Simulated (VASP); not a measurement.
## TbO: single point with LDA+U

TbO:

```
Tb O
1.0
     3.09333    0.00000    0.00000
    -1.54666    2.67890    0.00000
     0.00000    0.00000    3.01893
Tb O
1 1
Direct
  0.00000 0.00000 0.00000
  0.66667 0.33333 0.50000
```

```json
{
 "Program": "VASP 6.6.1",
 "Task": "single point",
 "Functional": "LDA",
 "Potentials or basis": "VASP PAW PBE potentials, release 64 (Tb, O)",
 "Cutoff": "600 eV",
 "k mesh": "7 × 7 × 6",
 "Occupations": "gaussian, width 0.05 eV",
 "Spin": "collinear spin",
 "Starting moments": "[5.9, -0.34] μB",
 "Fixed moment": "4.5 μB",
 "Hubbard terms": "Tb f U = 7.0 eV"
}
```

```json
{"Pressure": "24.5 GPa", "Net moment": "4.50 μB per cell", "Site moments": "Tb +4.55; O -0.04 μB", "Valence electrons inside the program's atomic spheres": "Tb 16.78; O 5.04"}
```

Stress tensor (GPa, compression positive):
```
27.34  0.00  0.00
 0.00 27.34  0.00
 0.00  0.00 18.77
```

Eigenvalues of the final occupation matrices:
| site | spin | trace | eigenvalues |
| --- | --- | --- | --- |
| site 1 f | 1 | 6.63 | 0.73 0.97 0.98 0.99 0.99 0.99 0.99 |
| site 1 f | 2 | 1.94 | 0.00 0.01 0.01 0.01 0.01 0.95 0.96 |

Run time: 100 s on 1 thread of Intel(R) Xeon(R) Processor (Emerald Rapids), on a shared host, peak memory 0.18 GiB.

Caveat: the magnetic or orbital state may not be the lowest; the moment is held away from its start; the stress differs along the axes, from 19 to 27 GPa; the PAW data sets were made with another functional, which shifts forces and pressure a little; spin-orbit coupling is left out, which moves the levels of the heavy elements; the total moment is fixed, so each spin has its own Fermi level and the state may be an excited one.
